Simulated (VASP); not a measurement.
# PbS: relaxation of cell and atoms with LDA

PbS:

```
Pb S
1.0
     0.00000    2.96575    2.96575
     2.96575    0.00000    2.96575
     2.96575    2.96575    0.00000
Pb S
1 1
Direct
  0.00000 0.00000 0.00000
  0.50000 0.50000 0.50000
```

* Program: VASP 6.6.1
* Task: relaxation of cell and atoms
* Functional: LDA
* Potentials or basis: VASP PAW LDA potentials, release 64 (Pb_d, S)
* Cutoff: 500 eV
* k mesh: 10 × 10 × 10
* Occupations: gaussian, width 0.02 eV
* Spin: no spin polarisation
* Dipole correction: no
* Further INCAR settings: ALGO = Normal; EDIFF = 1e-07; IBRION = 2; EDIFFG = -0.01; NSW = 80; ISIF = 3

```json
{"Relaxed volume": "24.99 Å³/atom", "Relaxed cell": "a = 4.135 Å, b = 4.135 Å, c = 4.135 Å, α = 60.00°, β = 60.00°, γ = 60.00°", "Space group after relaxing (to 0.1 Å)": "Fm-3m (No. 225)", "Energy gained by relaxing": "8.9 meV/atom", "Ionic steps": "3", "Pressure after relaxing": "0.0 GPa", "Band gap on the k mesh": "0.04 eV"}
```

The path:
```csv
step,energy change (eV),largest force (eV/Å),pressure (GPa),volume (Å³)
1,0.0000,0.0000,-2.54,52.17
2,-0.0147,0.0000,1.12,49.12
3,-0.0178,0.0000,0.01,49.98
```

Final structure:
```
Pb S
1.0
     0.00000    2.92371    2.92371
     2.92371    0.00000    2.92371
     2.92371    2.92371    0.00000
Pb S
1 1
Direct
  0.00000 0.00000 0.00000
  0.50000 0.50000 0.50000
```

Levels at points of the mesh, in eV from the valence-band top:
```
           k point  band 6  band 7  band 8  band 9  band 10  band 11  band 12  band 13  band 14
(0.00, 0.00, 0.00)  -14.02   -6.06   -2.43   -2.43    -2.43     5.14     5.14     5.14     6.48
(0.50, 0.00, 0.00)  -12.62   -9.25   -1.99   -1.99     0.00     0.04     1.68     1.68     8.47
(0.50, 0.50, 0.00)  -12.11   -7.40   -5.69   -3.80    -3.80     3.48     5.55     5.67     5.67
```

It took 26 s on 1 thread of Intel(R) Xeon(R) Processor (Emerald Rapids), with other jobs on the host, peak memory 0.18 GiB.

Caveat: spin-orbit coupling is left out, which moves the levels of the heavy elements. A k mesh can miss the band edges.
